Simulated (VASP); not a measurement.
# Si23C24 (a cell with a defect) in VASP: single point with PBEsol

Aim: the single point of Si23C24 (a cell with a defect) with PBEsol.

All numbers are computed with VASP 6.6.1; they aren't measurements. Logs are shortened: lines on timing, memory, paths and dates and some standing lists are left out, and cuts for length are marked.

### 1 The cell of the first run

The cell holds a defect, 94 atoms: a = 9.234 Å, b = 10.663 Å, c = 10.076 Å, α = 90.00°, β = 90.00°, γ = 90.00°.

### 2 Single point, PBEsol, collinear spin

INCAR reads:

```
SYSTEM = Si23C24
PREC     = Accurate       ! precision mode
ENCUT    = 520            ! plane-wave cutoff, eV
EDIFF    = 1E-6           ! SCF threshold, eV
ISMEAR   = -1             ! smearing method
SIGMA    = 0.05           ! smearing width, eV
LREAL    = Auto         
LASPH    = .True.         ! aspherical terms in the spheres
NELM     = 150            ! most SCF steps
ALGO     = Normal         ! electronic algorithm
ISIF     = 2              ! what is computed and relaxed
LWAVE    = .False.        ! write WAVECAR
LCHARG   = .False.        ! write CHGCAR
ISPIN    = 2              ! spin polarisation
MAGMOM   = 0 0 0 0 0 0 0 0 0 0 0 0 0 0 0 0 0 0 0 0 0 0 0 0 0 0 0 0 0 0 0 0 0 0 0 0 0 0 0 0 0 0 0 0 0 0 0 0.25 0.25 0 0 0.25 0 0 0 0 0 0 0 0 0 0 0 0 0.25 0 0 0 0 0 0 0.25 0.25 0 0 0.25 0.25 0 0 0 0 0 0 0 0 0 0 0 0 0 0 0 0 0 ! initial moments
LORBIT   = 11             ! projections on sites
NUPDOWN  = 2.0            ! fixed moment
GGA      = PS             ! functional
NBANDS   = 245            ! bands
ISYM     = 0            
LUSENCCL = .False.
```

KPOINTS reads:

```
Automatic mesh
0
Gamma
  1 1 1
  0.25 0.25 0.25
```

POSCAR reads:

```
Si23C24
1.0
    9.2342040000      0.0000000000      0.0000000000
    0.0000000000     10.6627400000      0.0000000000
    0.0000000000      0.0000000000     10.0759470000
Si C
46 48
Direct
    0.9995160000      0.9989580000      0.5008460000
    0.3329500000      0.9982880000      0.4975230000
    0.1668800000      0.2497990000      0.5008030000
    0.9990470000      0.5021790000      0.5017680000
    0.6665570000      0.9998080000      0.5006990000
    0.4985010000      0.2504860000      0.4999430000
    0.1652950000      0.7477170000      0.5005330000
    0.8328600000      0.2501150000      0.5000490000
    0.6661330000      0.5021660000      0.5014030000
    0.5012750000      0.7485160000      0.5003910000
    0.8331080000      0.7506180000      0.5000870000
    0.0016740000      0.1640260000      0.2526900000
    0.1693170000      0.4175570000      0.2516080000
    0.9995880000      0.6663750000      0.2498820000
    0.6650140000      0.1645500000      0.2517710000
    0.4997750000      0.4182570000      0.2507400000
    0.3334870000      0.6673580000      0.2485200000
    0.1655940000      0.9163650000      0.2503830000
    0.8336080000      0.4166950000      0.2505960000
    0.6672670000      0.6675020000      0.2498590000
    0.5000180000      0.9177480000      0.2506220000
    0.8330640000      0.9165370000      0.2502000000
    0.1663960000      0.0822370000      0.7492390000
    0.9993780000      0.3332610000      0.7497320000
    0.4996350000      0.0824350000      0.7493680000
    0.3331760000      0.3312370000      0.7485690000
    0.1655430000      0.5829320000      0.7486110000
    0.9996040000      0.8329970000      0.7500660000
    0.8330630000      0.0831170000      0.7502050000
    0.6670720000      0.3335470000      0.7495110000
    0.5008200000      0.5831030000      0.7485850000
    0.3330730000      0.8320070000      0.7489180000
    0.8331400000      0.5836600000      0.7506800000
    0.6666610000      0.8331520000      0.7500550000
    0.9998180000      0.9997110000      0.9999420000
    0.3331590000      0.0001210000      0.9992110000
    0.1681920000      0.2480480000      0.9984160000
    0.9999330000      0.4996080000      0.9998190000
    0.6663250000      0.9998430000      0.0000440000
    0.4997710000      0.2489430000      0.9984780000
    0.3334650000      0.4993580000      0.9982110000
    0.1663720000      0.7498490000      0.9992370000
    0.8332850000      0.2496720000      0.0002620000
    0.6673160000      0.5000640000      0.9999680000
    0.5002170000      0.7501790000      0.9992480000
    0.8333420000      0.7500740000      0.0000880000
    0.9991460000      0.9992500000      0.1873450000
    0.3320700000      0.9845780000      0.1811860000
    0.1512390000      0.2568850000      0.1816600000
    0.9996100000      0.4998330000      0.1867310000
    0.6667380000      0.9995000000      0.1873350000
    0.5167280000      0.2584460000      0.1803120000
    0.3338280000      0.5004330000      0.1870530000
    0.1651690000      0.7486050000      0.1859790000
    0.8335870000      0.2500980000      0.1878850000
    0.6681740000      0.5019200000      0.1869310000
    0.5008340000      0.7498850000      0.1860200000
    0.8334890000      0.7503590000      0.1873390000
    0.9993130000      0.9993630000      0.6876230000
    0.3329200000      0.9985980000      0.6868870000
    0.1652910000      0.2491960000      0.6885890000
    0.9988050000      0.5001070000      0.6881220000
    0.6666380000      0.9995690000      0.6875440000
    0.5007940000      0.2492650000      0.6882710000
    0.3332150000      0.4984330000      0.7040460000
    0.1657810000      0.7492680000      0.6871660000
    0.8331450000      0.2496190000      0.6871760000
    0.6673810000      0.5002910000      0.6878210000
    0.5003820000      0.7495290000      0.6871260000
    0.8330500000      0.7499130000      0.6873840000
    0.9993660000      0.1653540000      0.4391220000
    0.3323480000      0.1661900000      0.4540130000
    0.1506770000      0.4105940000      0.4343380000
    0.9986070000      0.6670670000      0.4376660000
    0.6668740000      0.1664260000      0.4386560000
    0.5153500000      0.4109980000      0.4336390000
    0.3335430000      0.6809840000      0.4311250000
    0.1654180000      0.9153960000      0.4377850000
    0.8332130000      0.4168180000      0.4384820000
    0.6677230000      0.6673360000      0.4375840000
    0.5009850000      0.9164390000      0.4379980000
    0.8330700000      0.9168700000      0.4380530000
    0.1663460000      0.0821680000      0.9369620000
    0.9994520000      0.3331800000      0.9375510000
    0.4999930000      0.0826020000      0.9371740000
    0.3335100000      0.3320920000      0.9380630000
    0.1661960000      0.5829640000      0.9381160000
    0.9997640000      0.8332250000      0.9377180000
    0.8331710000      0.0831500000      0.9381970000
    0.6679110000      0.3338020000      0.9371040000
    0.5007480000      0.5831750000      0.9383340000
    0.3332410000      0.8321100000      0.9364180000
    0.8336880000      0.5835640000      0.9381220000
    0.6669430000      0.8333690000      0.9377230000
```

Potentials or basis: VASP PAW PBE potentials, release 64 (Si, C).

Started as:

```console
$ cat potpaw_PBE.64/Si/POTCAR potpaw_PBE.64/C/POTCAR > POTCAR
$ mpirun -np 1 vasp_std > vasp.out
```

OUTCAR:

```text
SYSTEM = Si23C24
   PREC = Accurate
   ENCUT = 520
   EDIFF = 1E-6
   ISMEAR = -1
   LREAL = Auto
   LASPH = .True.
   NELM = 150
   ISIF = 2
   ISPIN = 2
   LORBIT = 11
   NUPDOWN = 2.0
   GGA = PS
   ISYM = 0

 ion  position               nearest neighbor table
   1  1.000  0.999  0.501-  82 1.88  71 1.88  59 1.88  78 1.88  12 3.06  11 3.06  23 3.07  28 3.07
                             5 3.07  29 3.08   2 3.08  18 3.08  22 3.08   7 3.09   8 3.09   3 3.09
   2  0.333  0.998  0.498-  72 1.84  81 1.88  78 1.88  60 1.91  21 3.05  18 3.06   1 3.08   5 3.08
                            10 3.08   7 3.09   3 3.09  32 3.09   6 3.09  23 3.10  25 3.10
   3  0.167  0.250  0.501-  72 1.83  73 1.85  61 1.89  71 1.89  26 3.06   6 3.06  12 3.07  23 3.08
                            24 3.08  13 3.08   8 3.08   1 3.09   2 3.09   4 3.11
   4  0.999  0.502  0.502-  73 1.84  74 1.87  62 1.88  79 1.89   7 3.04  27 3.05  11 3.06  33 3.06
                             9 3.07  24 3.08  14 3.08  19 3.09   8 3.09  13 3.10   3 3.11
   5  0.667  1.000  0.501-  81 1.88  63 1.88  82 1.88  75 1.88  15 3.06  11 3.07  25 3.07   1 3.07
                            34 3.08  29 3.08  21 3.08   8 3.08   2 3.08  10 3.08  22 3.09   6 3.09
   6  0.499  0.250  0.500-  72 1.84  76 1.84  64 1.90  75 1.90  26 3.06   3 3.06  15 3.08  16 3.08
                            25 3.09  30 3.09   8 3.09   5 3.09   2 3.09   9 3.10
   7  0.165  0.748  0.501-  77 1.85  74 1.87  66 1.88  78 1.90   4 3.04  27 3.06  11 3.07  32 3.08
                            14 3.08  28 3.08   1 3.09   2 3.09  18 3.10  17 3.10  10 3.10
   8  0.833  0.250  0.500-  75 1.88  79 1.88  67 1.89  71 1.89  30 3.07  19 3.08  24 3.08   5 3.08
                            12 3.08  15 3.08   3 3.08  29 3.09   6 3.09   1 3.09   4 3.09   9 3.10
   9  0.666  0.502  0.501-  76 1.83  80 1.87  68 1.88  79 1.90  10 3.04  31 3.05  11 3.07  33 3.07
[... 109 lines left out ...]
  81  0.501  0.916  0.438-   5 1.88   2 1.88  21 1.89  10 1.90
  82  0.833  0.917  0.438-   1 1.88  11 1.88   5 1.88  22 1.89
  83  0.166  0.082  0.937-  37 1.87  36 1.88  35 1.88  23 1.89
[... 9 lines left out ...]
  93  0.834  0.584  0.938-  44 1.88  46 1.88  38 1.88  33 1.89
  94  0.667  0.833  0.938-  45 1.88  46 1.88  39 1.88  34 1.89

IMPORTANT INFORMATION: All symmetrisations will be switched off!
NOSYMM: (Re-)initialisation of all symmetry stuff for point group C_1.

----------------------------------------------------------------------------------------

                                     Primitive cell

  volume of cell :     992.0971

  direct lattice vectors                    reciprocal lattice vectors
     9.234204000  0.000000000  0.000000000     0.108293037  0.000000000  0.000000000
     0.000000000 10.662740000  0.000000000     0.000000000  0.093784524  0.000000000
     0.000000000  0.000000000 10.075947000     0.000000000  0.000000000  0.099246254

  length of vectors
     9.234204000 10.662740000 10.075947000     0.108293037  0.093784524  0.099246254

  position of ions in fractional coordinates (direct lattice)
     0.999516000  0.998958000  0.500846000
     0.332950000  0.998288000  0.497523000
     0.166880000  0.249799000  0.500803000
     0.999047000  0.502179000  0.501768000
     0.666557000  0.999808000  0.500699000
     0.498501000  0.250486000  0.499943000
[... 295 lines left out ...]
      1      -7.5436      1.00000
      2      -7.0494      1.00000
      3      -6.9363      1.00000
      4      -6.7778      1.00000
      5      -6.4310      1.00000
      6      -6.3427      1.00000
[... 801 lines left out ...]
    199      11.2307      0.00000
    200      11.3358      0.00000
 Fermi energy:         8.0130369766

 spin component 2

 k-point     1 :       0.2500    0.2500    0.2500
  band No.  band energies     occupation
      1      -7.5295      1.00000
      2      -7.0297      1.00000
      3      -6.9239      1.00000
      4      -6.7590      1.00000
      5      -6.4177      1.00000
      6      -6.3124      1.00000
[... 801 lines left out ...]
    199      11.2416      0.00000
    200      11.3581      0.00000
 [bands above 200 left out]

------------------------ aborting loop because EDIFF is reached ----------------------------------------

  FORCE on cell =-STRESS in cart. coord.  units (eV):
  Direction    XX          YY          ZZ          XY          YZ          ZX
  --------------------------------------------------------------------------------------
  -------------------------------------------------------------------------------------
  Total        5.0381233      9.9153024     10.1123035      2.0762444      0.6449226     -1.5655747
  in kB        8.1362675     16.0126197     16.3307646      3.3530105      1.0415113     -2.5283094
  external PRESSURE =      13.4932173 kB  Pullay stress =       0.0000000 kB

 VOLUME and BASIS-vectors are now :
 -----------------------------------------------------------------------------
  energy-cutoff  :      520.00
  volume of cell :      992.10
      direct lattice vectors                 reciprocal lattice vectors
     9.234204000  0.000000000  0.000000000     0.108293037  0.000000000  0.000000000
     0.000000000 10.662740000  0.000000000     0.000000000  0.093784524  0.000000000
     0.000000000  0.000000000 10.075947000     0.000000000  0.000000000  0.099246254

 POSITION                                       TOTAL-FORCE (eV/Angst)
 -----------------------------------------------------------------------------------
      9.22973     10.65163      5.04650        -0.006186      0.015902     -0.027161
      3.07453     10.64449      5.01302        -0.011771     -0.013812      0.001870
      1.54100      2.66354      5.04606        -0.103376      0.060112     -0.118977
      9.22540      5.35460      5.05579         0.256544      0.096655      0.079418
      6.15512     10.66069      5.04502         0.030876     -0.002550     -0.017144
      4.60326      2.67087      5.03740         0.006522     -0.076420     -0.036070
[... 86 lines left out ...]
      7.69845      6.22239      9.45247        -0.027964      0.002640      0.003931
      6.15869      8.88600      9.44845        -0.004605     -0.010842      0.001412
 -----------------------------------------------------------------------------------
    total drift:                                0.008805     -0.021990      0.024881

  FREE ENERGIE OF THE ION-ELECTRON SYSTEM (eV)
  ---------------------------------------------------
  free  energy   TOTEN  =      -736.3256630128 eV

  energy  without entropy=     -736.2950394253  energy(sigma->0) =     -736.31035122

 total charge

# of ion       s       p       d       tot
------------------------------------------
    1        0.712   0.975   0.000   1.687
    2        0.710   0.978   0.000   1.689
    3        0.712   0.993   0.000   1.705
    4        0.713   0.988   0.000   1.701
    5        0.712   0.974   0.000   1.686
    6        0.712   0.989   0.000   1.701
[... 86 lines left out ...]
   93        0.835   1.703   0.000   2.538
   94        0.834   1.703   0.000   2.537
--------------------------------------------------
tot         73.065 125.508   0.000 198.573

 magnetization (x)

# of ion       s       p       d       tot
------------------------------------------
    1        0.001   0.006   0.000   0.007
    2       -0.002  -0.004   0.000  -0.006
    3       -0.004  -0.007   0.000  -0.011
    4       -0.003  -0.007   0.000  -0.010
    5        0.000   0.001   0.000   0.001
    6       -0.000   0.001   0.000   0.001
[... 86 lines left out ...]
   93        0.000  -0.000   0.000  -0.000
   94        0.000   0.001   0.000   0.001
--------------------------------------------------
tot          0.074   0.921   0.000   0.995
```

Wall time 15 min (1 × NVIDIA H100 80GB with 1 thread of AMD EPYC 7R13 (Zen 3), shared host); peak memory 2.6 GiB.

What came out:

| Property | Result |
| --- | --- |
| Free energy | -736.3257 eV |
| Pressure | 1.3 GPa |
| Largest force | 0.302 eV/Å |
| Net moment | 2.00 μB per cell |
| Site moments | Si +0.01, -0.01, +0.00, -0.00 (each value once); C +0.00, +0.28, +0.04, +0.01, +0.18, +0.03, +0.02, -0.27, -0.00, +0.30, +0.25, -0.01, -0.24, -0.02, -0.03 (each value once) μB |
| Valence electrons inside the program's atomic spheres | Si 1.69, 1.71, 1.70, 1.68 (each value once); C 2.54, 2.45, 2.42, 2.52, 2.44, 2.53, 2.50, 2.46 (each value once) |

Forces on the atoms (eV/Å):
```
Si  -0.006  0.016 -0.027
Si  -0.012 -0.014  0.002
Si  -0.103  0.060 -0.119
Si   0.257  0.097  0.079
Si   0.031 -0.003 -0.017
Si   0.007 -0.076 -0.036
Si   0.020  0.027  0.033
Si   0.077 -0.119  0.009
Si  -0.072  0.186  0.089
Si  -0.063  0.058 -0.013
Si   0.002  0.027 -0.002
Si   0.045 -0.049 -0.026
Si  -0.027 -0.163  0.006
Si  -0.047 -0.018 -0.012
Si  -0.046  0.008  0.035
Si  -0.013 -0.108  0.031
Si   0.056 -0.056 -0.070
Si  -0.044  0.041  0.013
Si  -0.021  0.008 -0.053
Si  -0.035  0.025 -0.004
Si  -0.008 -0.015 -0.006
Si   0.004  0.006 -0.002
Si  -0.010 -0.010  0.015
Si  -0.011  0.000  0.007
Si  -0.005 -0.023 -0.013
Si  -0.027 -0.093 -0.052
Si   0.053  0.001  0.047
Si  -0.005  0.002  0.006
Si  -0.011 -0.011 -0.004
Si  -0.005 -0.016 -0.009
Si  -0.016  0.067  0.008
Si   0.002  0.008 -0.011
Si   0.011  0.011  0.003
Si  -0.010  0.013 -0.004
Si   0.016  0.003  0.022
Si  -0.011  0.021 -0.011
Si  -0.057 -0.021  0.090
Si   0.016 -0.002  0.007
Si   0.010  0.005 -0.012
Si  -0.031 -0.072 -0.017
Si  -0.017  0.026  0.003
Si   0.000 -0.009 -0.020
Si   0.045 -0.021  0.000
Si   0.012  0.014  0.008
Si   0.003  0.004  0.001
Si   0.008  0.006  0.008
C    0.018 -0.001  0.003
C    0.077  0.014  0.017
C    0.007  0.036 -0.071
C   -0.016  0.105  0.056
C    0.006  0.003  0.005
C    0.033 -0.012  0.028
C    0.000  0.043  0.030
C    0.033  0.051  0.043
C    0.002 -0.006 -0.023
C    0.030 -0.094 -0.034
C    0.029 -0.031  0.028
C    0.018  0.010 -0.016
C    0.024 -0.011 -0.005
C    0.021  0.005  0.003
C    0.017  0.009  0.018
C   -0.028 -0.003 -0.017
C    0.005  0.003  0.004
C   -0.009  0.037 -0.027
C   -0.150  0.262  0.011
C   -0.005  0.012  0.010
C    0.001  0.020 -0.002
C    0.005 -0.017 -0.028
C    0.017 -0.010  0.009
C    0.017 -0.005  0.002
C   -0.096  0.015  0.041
C    0.076 -0.002 -0.053
C   -0.038 -0.179  0.047
C   -0.016 -0.027  0.006
C   -0.013 -0.055 -0.001
C    0.010 -0.045 -0.207
C    0.125  0.093  0.243
C    0.000  0.020  0.028
C   -0.046 -0.090 -0.120
C    0.011 -0.026  0.004
C    0.009 -0.010  0.005
C   -0.035 -0.037  0.016
C    0.008  0.017 -0.011
C   -0.021  0.005 -0.004
C    0.002  0.003 -0.011
C    0.010  0.055 -0.033
C   -0.027  0.017  0.037
C   -0.007 -0.005  0.010
C   -0.013  0.012  0.002
C   -0.007  0.003 -0.010
C   -0.006 -0.016 -0.021
C   -0.008 -0.001  0.004
C   -0.028  0.003  0.004
C   -0.005 -0.011  0.001
```

Caveat: the PAW data sets were made with another functional, which shifts forces and pressure a little; the total moment is fixed, so each spin has its own Fermi level and the state may be an excited one.
